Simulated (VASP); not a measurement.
# NaCl3 (P1) in VASP: single point with PBEsol

Aim: the single point of NaCl3 with PBEsol.

Program: VASP 6.6.1. These are calculated values, not measurements. Logs are shortened: lines on timing, memory, paths and dates and some standing lists are left out, and cuts for length are marked.

## Step 1: The cell of the first run

The typed cell holds 8 atoms: a = 5.527 Å, b = 5.527 Å, c = 5.527 Å, α = 90.00°, β = 90.00°, γ = 90.00°.

## Step 2: Single point, PBEsol

INCAR

```
PREC = Accurate
ENCUT = 400
EDIFF = 1E-6
ISMEAR = -1
SIGMA = 0.1
LREAL = False
LASPH = True
NELM = 120
ALGO = Normal
ISIF = 2
LWAVE = False
LCHARG = False
GGA = PS
NBANDS = 38
GGA_COMPAT = False
```

KPOINTS

```
Automatic mesh
0
Gamma
  2 2 2
```

POSCAR

```
NaCl3
1.0
    5.5270050000      0.0000000000      0.0000000000
    0.0000000000      5.5270050000      0.0000000000
    0.0000000000      0.0000000000      5.5270050000
Na Cl
2 6
Direct
    0.5041725130      0.4797104399      0.5009391162
   -0.0055380808      0.0108007863     -0.0132795248
    0.5064393826      0.0112628811      0.7522680005
    0.0059216520      0.2586114903      0.5027920185
    0.7542942335      0.4946963138     -0.0009793731
    0.4979496129      0.0034995445      0.2506075171
   -0.0078724372      0.7443810889      0.5039595586
    0.2441532077      0.4937021045     -0.0006448339
```

Potentials or basis: VASP PAW PBE potentials, release 64 (Na_pv, Cl).

On the command line:

```
$ cat potpaw_PBE.64/Na_pv/POTCAR potpaw_PBE.64/Cl/POTCAR > POTCAR
$ mpirun -np 1 vasp_std > vasp.out
```

OUTCAR:

```text
PREC = Accurate
   ENCUT = 400
   EDIFF = 1E-6
   ISMEAR = -1
   LREAL = False
   LASPH = True
   NELM = 120
   ISIF = 2
   GGA = PS

 ion  position               nearest neighbor table
   1  0.504  0.480  0.501-
   2  0.994  0.011  0.987-
   3  0.506  0.011  0.752-
   4  0.006  0.259  0.503-
   5  0.754  0.495  0.999-
   6  0.498  0.003  0.251-
   7  0.992  0.744  0.504-
   8  0.244  0.494  0.999-

  LATTYP: Found a simple cubic cell.
 ALAT       =     5.5270050000

  Lattice vectors:

 A1 = (   5.5270050000,   0.0000000000,   0.0000000000)
 A2 = (   0.0000000000,   5.5270050000,   0.0000000000)
 A3 = (   0.0000000000,   0.0000000000,   5.5270050000)

Analysis of symmetry for initial positions (statically):
=====================================================================
 Subroutine PRICEL returns:
 Original cell was already a primitive cell.

 Routine SETGRP: Setting up the symmetry group for a
 simple cubic supercell.

 Subroutine GETGRP returns: Found  1 space group operations
 (whereof  1 operations were pure point group operations)
 out of a pool of 48 trial point group operations.

The static configuration has the point symmetry C_1 .

Analysis of symmetry for dynamics (positions and initial velocities):
=====================================================================
 Subroutine PRICEL returns:
 Original cell was already a primitive cell.

 Routine SETGRP: Setting up the symmetry group for a
 simple cubic supercell.

 Subroutine GETGRP returns: Found  1 space group operations
 (whereof  1 operations were pure point group operations)
 out of a pool of 48 trial point group operations.

The dynamic configuration has the point symmetry C_1 .

 Subroutine INISYM returns: Found  1 space group operations
 (whereof  1 operations are pure point group operations),
 and found     1 'primitive' translations

----------------------------------------------------------------------------------------

                                     Primitive cell

  volume of cell :     168.8378

  direct lattice vectors                    reciprocal lattice vectors
     5.527005000  0.000000000  0.000000000     0.180929816  0.000000000  0.000000000
     0.000000000  5.527005000  0.000000000     0.000000000  0.180929816  0.000000000
     0.000000000  0.000000000  5.527005000     0.000000000  0.000000000  0.180929816

  length of vectors
     5.527005000  5.527005000  5.527005000     0.180929816  0.180929816  0.180929816

  position of ions in fractional coordinates (direct lattice)
     0.504172513  0.479710440  0.500939116
     0.994461919  0.010800786  0.986720475
     0.506439383  0.011262881  0.752268001
     0.005921652  0.258611490  0.502792019
     0.754294233  0.494696314  0.999020627
     0.497949613  0.003499545  0.250607517
     0.992127563  0.744381089  0.503959559
     0.244153208  0.493702105  0.999355166

  ion indices of the primitive-cell ions
   primitive index   ion index
                 1           1
                 2           2
                 3           3
                 4           4
                 5           5
                 6           6
                 7           7
                 8           8

----------------------------------------------------------------------------------------

 KPOINTS: Automatic mesh

Automatic generation of k-mesh.
 Grid dimensions read from file:
 generate k-points for:    2    2    2

 Generating k-lattice:

  Cartesian coordinates                     Fractional coordinates (reciprocal lattice)
     0.090464908  0.000000000  0.000000000     0.500000000  0.000000000  0.000000000
     0.000000000  0.090464908  0.000000000     0.000000000  0.500000000  0.000000000
     0.000000000  0.000000000  0.090464908     0.000000000  0.000000000  0.500000000

  Length of vectors
     0.090464908  0.090464908  0.090464908

  Shift w.r.t. Gamma in fractional coordinates (k-lattice)
     0.000000000  0.000000000  0.000000000

 Subroutine IBZKPT returns following result:
 ===========================================

 Found      8 irreducible k-points:

 Following reciprocal coordinates:
            Coordinates               Weight
  0.000000  0.000000  0.000000      1.000000
  0.500000  0.000000  0.000000      1.000000
  0.000000  0.500000  0.000000      1.000000
  0.000000  0.000000  0.500000      1.000000
  0.500000  0.500000  0.000000      1.000000
  0.000000  0.500000  0.500000      1.000000
  0.500000  0.000000  0.500000      1.000000
  0.500000  0.500000  0.500000      1.000000
   k-points           NKPTS =      8   k-points in BZ     NKDIM =      8   number of bands    NBANDS=     38
   number of dos      NEDOS =    301   number of ions     NIONS =      8
   total plane-waves  NPLWV =  46656
   dimension x,y,z NGX =    36 NGY =   36 NGZ =   36
   dimension x,y,z NGXF=    72 NGYF=   72 NGZF=   72
   ions per type =               2   6
   NGX,Y,Z   is equivalent  to a cutoff of  10.83, 10.83, 10.83 a.u.
   NGXF,Y,Z  is equivalent  to a cutoff of  21.66, 21.66, 21.66 a.u.
 SYSTEM =  unknown system
   PREC   = accura    normal or accurate (medium, high low for compatibility)
   ISTART =      0    job   : 0-new  1-cont  2-samecut
   ICHARG =      2    charge: 1-file 2-atom 10-const
   ISPIN  =      1    spin polarized calculation?
   LNONCOLLINEAR =      F non collinear calculations
   LSORBIT =      F    spin-orbit coupling
   LASPH  =      T    aspherical Exc in radial PAW
   ENCUT  =  400.0 eV  29.40 Ry    5.42 a.u.   9.01  9.01  9.01*2*pi/ulx,y,z
   NELM   =    120;   NELMIN=  2; NELMDL= -5     # of ELM steps
   EDIFF  = 0.1E-05   stopping-criterion for ELM
   LREAL  =      F    real-space projection
   EDIFFG = 0.1E-04   stopping-criterion for IOM
   NSW    =      0    number of steps for IOM
   IBRION =     -1    ionic relax: 0-MD 1-quasi-New 2-CG
   NFREE  =      0    steps in history (QN), initial steepest desc. (CG)
   ISIF   =      2    stress and relaxation
   ISYM   =      2    0-nonsym 1-usesym 2-fastsym
   POTIM  = 0.5000    time-step for ionic-motion
   TEBEG  =    0.0;   TEEND  =   0.0 temperature during run
   PSTRESS=    0.0 pullay stress
   NELECT =      56.0000    total number of electrons
   NUPDOWN=      -1.0000    fix difference up-down
   EMIN   =  10.00;   EMAX   =-10.00  energy-range for DOS
   EFERMI =   0.00;   METHOD = LEGACY
   ISMEAR =    -1;   SIGMA  =   0.10  broadening in eV -4-tet -1-fermi 0-gaus
   EFERMI_NEDOS =   21; number of points for ismear=-14 and -15
   IALGO  =     38    algorithm
   IMIX   =      4    mixing-type and parameters
     AMIX     =   0.40;   BMIX     =  1.00
     AMIX_MAG =   1.60;   BMIX_MAG =  1.00
  volume/ion in A,a.u.               =      21.10       142.42
  Fermi-wavevector in a.u.,A,eV,Ry     =   1.133220  2.141476 17.472439  1.284188
  Thomas-Fermi vector in A             =   2.269923
   LORBIT       =      0    0 simple, 1 ext, 2 COOP (PROOUT), +10 PAW based schemes
   GGA     = PS    functional components
   LHFCALC =     F    Hartree Fock is set to
   AEXX    =    0.0000 exact exchange contribution
   IVDW    =     0    specifies the selected vdW correction
   LEPSILON=     F    determine dielectric tensor
   LRPA    =     F    only Hartree local field effects (RPA)
 non-spin polarized calculation
  energy-cutoff  :      400.00
  volume of cell :      168.84
 maximum number of plane-waves:      3112
   NGX = 19   NGY = 19   NGZ = 19

 number of electron      56.0000005 magnetization

 Free energy of the ion-electron system (eV)
  ---------------------------------------------------
  ext. energy  EPLUGINS =         0.00000000
  ---------------------------------------------------
  free energy    TOTEN  =       -20.64256477 eV

  energy without entropy =      -20.42363655  energy(sigma->0) =      -20.53310066

 E-fermi :   0.9047     XC(G=0):  -9.2133

 val. band max:        0.7729975292   @ k =   0.5000   0.5000   0.0000
 cond. band min:       0.9147706495   @ k =   0.5000   0.5000   0.0000
 fundamental gap:      0.1417731203
 Fermi energy:         0.9047153699

 k-point     1 :       0.0000    0.0000    0.0000
  band No.  band energies     occupation
      1     -20.5512      2.00000
      2     -20.5501      2.00000
      3     -20.5496      2.00000
      4     -20.5439      2.00000
      5     -20.5427      2.00000
      6     -20.5426      2.00000
[... 30 lines left out ...]
     37      10.5493      0.00000
     38      10.5807      0.00000

 k-point     2 :       0.5000    0.0000    0.0000
  band No.  band energies     occupation
      1     -20.5510      2.00000
      2     -20.5507      2.00000
      3     -20.5495      2.00000
      4     -20.5452      2.00000
      5     -20.5429      2.00000
      6     -20.5427      2.00000
[... 30 lines left out ...]
     37      10.9622      0.00000
     38      11.0918      0.00000

 k-point     3 :       0.0000    0.5000    0.0000
  band No.  band energies     occupation
      1     -20.5523      2.00000
      2     -20.5498      2.00000
      3     -20.5491      2.00000
      4     -20.5448      2.00000
      5     -20.5433      2.00000
      6     -20.5426      2.00000
[... 30 lines left out ...]
     37      10.9409      0.00000
     38      11.1063      0.00000

 k-point     4 :       0.0000    0.0000    0.5000
  band No.  band energies     occupation
      1     -20.5512      2.00000
      2     -20.5505      2.00000
      3     -20.5493      2.00000
      4     -20.5441      2.00000
      5     -20.5439      2.00000
      6     -20.5427      2.00000
[... 30 lines left out ...]
     37      11.0191      0.00000
     38      11.0209      0.00000

 k-point     5 :       0.5000    0.5000    0.0000
  band No.  band energies     occupation
      1     -20.5530      2.00000
      2     -20.5514      2.00000
      3     -20.5494      2.00000
      4     -20.5447      2.00000
      5     -20.5434      2.00000
      6     -20.5426      2.00000
[... 30 lines left out ...]
     37      10.8893      0.00000
     38      11.0790      0.00000

 k-point     6 :       0.0000    0.5000    0.5000
  band No.  band energies     occupation
      1     -20.5528      2.00000
      2     -20.5517      2.00000
      3     -20.5490      2.00000
      4     -20.5442      2.00000
      5     -20.5434      2.00000
      6     -20.5430      2.00000
[... 30 lines left out ...]
     37      10.8865      0.00000
     38      11.0913      0.00000

 k-point     7 :       0.5000    0.0000    0.5000
  band No.  band energies     occupation
      1     -20.5518      2.00000
      2     -20.5515      2.00000
      3     -20.5504      2.00000
      4     -20.5444      2.00000
      5     -20.5434      2.00000
      6     -20.5427      2.00000
[... 30 lines left out ...]
     37      10.9619      0.00000
     38      10.9988      0.00000

 k-point     8 :       0.5000    0.5000    0.5000
  band No.  band energies     occupation
      1     -20.5523      2.00000
      2     -20.5510      2.00000
      3     -20.5506      2.00000
      4     -20.5454      2.00000
      5     -20.5442      2.00000
      6     -20.5439      2.00000
[... 30 lines left out ...]
     37      10.5921      0.00000
     38      10.6368      0.00000

------------------------ aborting loop because EDIFF is reached ----------------------------------------

  FORCE on cell =-STRESS in cart. coord.  units (eV):
  Direction    XX          YY          ZZ          XY          YZ          ZX
  --------------------------------------------------------------------------------------
  -------------------------------------------------------------------------------------
  Total       -3.2172872     -2.9959736     -3.0819410     -0.0879212      0.0344263     -0.0331685
  in kB      -30.5302840    -28.4301395    -29.2459224     -0.8343234      0.3266867     -0.3147506
  external PRESSURE =     -29.4021153 kB  Pullay stress =       0.0000000 kB

 VOLUME and BASIS-vectors are now :
 -----------------------------------------------------------------------------
  energy-cutoff  :      400.00
  volume of cell :      168.84
      direct lattice vectors                 reciprocal lattice vectors
     5.527005000  0.000000000  0.000000000     0.180929816  0.000000000  0.000000000
     0.000000000  5.527005000  0.000000000     0.000000000  0.180929816  0.000000000
     0.000000000  0.000000000  5.527005000     0.000000000  0.000000000  0.180929816

 POSITION                                       TOTAL-FORCE (eV/Angst)
 -----------------------------------------------------------------------------------
      2.78656      2.65136      2.76869        -0.012424      0.099623     -0.016355
      5.49640      0.05970      5.45361         0.030205     -0.065383      0.053390
      2.79909      0.06225      4.15779        -0.157443     -0.252065     -0.023310
      0.03273      1.42935      2.77893        -0.158090     -0.199635     -0.052586
      4.16899      2.73419      5.52159        -0.142241      0.106652      0.053778
      2.75217      0.01934      1.38511         0.086966     -0.027108      0.018461
      5.48349      4.11420      2.78539         0.205125      0.193263     -0.063406
      1.34944      2.72869      5.52344         0.147902      0.144654      0.030028
 -----------------------------------------------------------------------------------
    total drift:                               -0.000094      0.000114      0.000214

  FREE ENERGIE OF THE ION-ELECTRON SYSTEM (eV)
  ---------------------------------------------------
  free  energy   TOTEN  =       -20.6425647719 eV

  energy  without entropy=      -20.4236365531  energy(sigma->0) =      -20.53310066
```

It took 34 s on 1 thread of Intel Xeon 8481C, shared host; peak memory 0.2 GiB.

Results:

- Free energy: -20.6426 eV
- Pressure: -2.9 GPa
- Largest force: 0.298 eV/Å
- Band gap on the k mesh: zero (bands 28 and 29 overlap by 2.13 eV)

Forces on the atoms (eV/Å):
```
Na  -0.012  0.100 -0.016
Na   0.030 -0.065  0.053
Cl  -0.157 -0.252 -0.023
Cl  -0.158 -0.200 -0.053
Cl  -0.142  0.107  0.054
Cl   0.087 -0.027  0.018
Cl   0.205  0.193 -0.063
Cl   0.148  0.145  0.030
```

Levels at points of the mesh, in eV from the Fermi level:
```
           k point  band 26  band 27  band 28  band 29  band 30  band 31
(0.00, 0.00, 0.00)    -0.33    -0.33     1.58     1.58     1.59     5.76
(0.50, 0.00, 0.00)    -0.62    -0.16    -0.14     1.57     1.58     6.74
(0.00, 0.50, 0.00)    -0.62    -0.17    -0.13     1.57     1.57     6.67
(0.00, 0.00, 0.50)    -0.66    -0.17    -0.15     1.57     1.58     6.59
(0.50, 0.50, 0.00)    -0.41    -0.14    -0.13     0.01     1.57     7.57
(0.00, 0.50, 0.50)    -0.47    -0.15    -0.15     0.01     1.56     7.42
(0.50, 0.00, 0.50)    -0.48    -0.15    -0.14     0.02     1.57     7.45
(0.50, 0.50, 0.50)    -0.63    -0.62    -0.55    -0.55    -0.53     8.62
```

Caveat: the k points lie up to 0.57 Å⁻¹ apart, too coarse for converged energies and pressures of a metal; the PAW data sets were made with another functional, which shifts forces and pressure a little.

The gap in the log of VASP goes by the Fermi energy; the results here count the filled bands.